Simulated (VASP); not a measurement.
Here is a VASP 6.6.1 calculation.

INCAR

```
  PREC = Accurate
  ENCUT = 600
  EDIFF = 1E-8
  ISMEAR = 0
  SIGMA = 0.01
  LREAL = False
  LASPH = True
  NELM = 120
  ALGO = Normal
  ISIF = 2
  LWAVE = False
  LCHARG = False
  GGA = PE
  IBRION = 8
  NSW = 1
  LEPSILON = True
  GGA_COMPAT = False
```

Contents of KPOINTS:

```
regular mesh
0
Gamma
  8 8 5
```

POSCAR

```
BN
1.0
    2.5544987267      0.0000000000      0.0000000000
   -1.2772493634      2.2122607913      0.0000000000
    0.0000000000      0.0000000000      4.2245082245
B N
2 2
Direct
    0.6666666667      0.3333333333      0.0001871823
    0.3333333333      0.6666666667      0.5001871823
    0.6666666667      0.3333333333      0.3748128177
    0.3333333333      0.6666666667      0.8748128177
```

Potentials or basis: VASP PAW PBE potentials, release 64 (B, N).

Launch:

```sh
$ cat potpaw_PBE.64/B/POTCAR potpaw_PBE.64/N/POTCAR > POTCAR
$ mpirun -np 1 vasp_std > vasp.out
```

Problem. What does it give for the electronic dielectric tensor (diagonal)?

Solution. 4.58, 4.58, 4.73.

Problem. Predict the Born charges (mean of the diagonal).

Solution. B +1.88; N -1.88 e.

Problem. Predict the highest phonon frequency at Γ, LO-TO splitting left out.

Solution. 1111 cm⁻¹.

Phonon frequencies in cm⁻¹ (negative: imaginary):
```tsv
q point	frequencies
(0.000, 0.000, 0.000)	0 0 0 472 472 944 944 953 1009 1043 1043 1111
```

Cost: the PBE phonon run behind this took 8.7 min of wall time on one MPI rank of Intel Xeon 8481C. The host was shared with other jobs, which can slow a run.
